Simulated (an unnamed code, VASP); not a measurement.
**MgSe: VASP beside the unnamed code**

```
CELL_PARAMETERS angstrom
0.00000 2.96843 2.96843
2.96843 0.00000 2.96843
2.96843 2.96843 0.00000
ATOMIC_POSITIONS crystal
Mg 0.00000 0.00000 0.00000
Se 0.25000 0.25000 0.25000
```

Alike in both runs: functional PBEsol; k mesh 8 × 8 × 8; occupations gaussian, width 0.02 eV; no spin polarisation.

The unnamed code relaxed the structure, and its values are those at the end. VASP's run is a single point on that final structure, the one shown.

|  | VASP | unnamed code |
| --- | --- | --- |
| version | VASP 6.6.1 | unnamed code |
| potentials or method | VASP PAW PBE potentials, release 64 (Mg, Se), cutoff 600 eV | scalar-relativistic, plane waves, PAW |
| valence electrons in the cell | 8 | 26 |

```csv
,VASP,unnamed code,unnamed code less VASP
gap on the k mesh at the Fermi level (eV),2.52,2.52,-0.002
least direct gap on the mesh (eV),2.52,2.52,-0.002
pressure (GPa),0.0,0.0,0.00
```

VASP's potentials were made for PBE, not for PBEsol, and the unnamed code warns of the same on its side. VASP's potentials hold 8 valence electrons a cell and the unnamed code's 26, so a difference there can come from the potentials and not from the codes.

Time and hardware:

|  | VASP | unnamed code |
| --- | --- | --- |
| wall time | not given | 2.1 s |
| run on | 1 core | 6 threads |
| processor | Intel Xeon 6975P-C (Granite Rapids) | Intel Xeon Platinum 8488C (Sapphire Rapids) |
| launch command | `mpirun -np 1 vasp_std > vasp.out` | `dft run input.yaml --threads 6 --pin off --max-ram 17408MiB --backend cpu --events-out ev --progress --plain --runs-dir out` |

Each run was timed once on a shared host, so it is rough. The unnamed code's time covers its whole relaxation, of 4 steps. The unnamed code was a development build.
